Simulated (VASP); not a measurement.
Write the native input for VASP 6.6.1 that does the following.

```
Task                   : relaxation of cell and atoms
Functional             : PBE
Dispersion             : D3(BJ)
Potentials or basis    : VASP PAW PBE potentials, release 64 (B, N)
Cutoff                 : 600 eV
k mesh                 : 12 × 12 × 4
Occupations            : gaussian, width 0.02 eV
Spin                   : no spin polarisation
Target pressure        : 12.5 GPa
Dipole correction      : no
Further INCAR settings : ALGO = Normal; EDIFF = 1e-07; IBRION = 2; EDIFFG = -0.002; NSW = 100; ISIF = 3
```

The structure of BN lies in POSCAR:

```
BN
1.0
    2.4842421377      0.0000000000      0.0000000000
   -1.2421210688      2.1514168004      0.0000000000
    0.0000000000      0.0000000000      5.5668136402
B N
2 2
Direct
    0.3333333333      0.6666666667      0.2500000000
    0.6666666667      0.3333333333      0.7500000000
    0.3333333333      0.6666666667      0.7500000000
    0.6666666667      0.3333333333      0.2500000000
```

These files were run (other wordings do the same):

INCAR

```
SYSTEM = BN
PREC = Accurate ; ENCUT = 600
EDIFF = 1E-7 ; ISMEAR = 0
SIGMA = 0.02 ; LREAL = .False.
LASPH = .True. ; NELM = 120
ALGO = Normal ; ISIF = 3
LWAVE = .False. ; LCHARG = .False.
GGA = PE ; IVDW = 12
IBRION = 2 ; NSW = 100
EDIFFG = -0.002 ; PSTRESS = 125.0
GGA_COMPAT = .False. ; NELMIN = 4
```

KPOINTS

```
Automatic mesh
0
Gamma
  12 12 4
  0 0 0
```

Potentials or basis: VASP PAW PBE potentials, release 64 (B, N).

Command:

```sh
$ cat potpaw_PBE.64/B/POTCAR potpaw_PBE.64/N/POTCAR > POTCAR
$ mpirun -np 1 vasp_std > vasp.out
```

Results of the run:

The relaxed volume is 7.42 Å³/atom. The relaxed cell is a = 2.484 Å, b = 2.484 Å, c = 5.554 Å, α = 90.00°, β = 90.00°, γ = 120.00°, the space group after relaxing (to 0.1 Å) is P6_3/mmc (No. 194) and the energy change on relaxing (the run minimises the enthalpy) is +1.6 meV/atom. The ionic steps are 7. The pressure after relaxing is 12.5 GPa and the band gap on the k mesh is 4.01 eV (least direct gap 4.35 eV). The dispersion energy per atom is -0.177 eV.

Caveat: the cell is relaxed towards a set pressure, so the run minimises the enthalpy, not the energy.

Run time: 2.5 min on 1 thread of Intel(R) Xeon(R) Processor (Emerald Rapids) (shared host), peak memory 0.17 GiB.
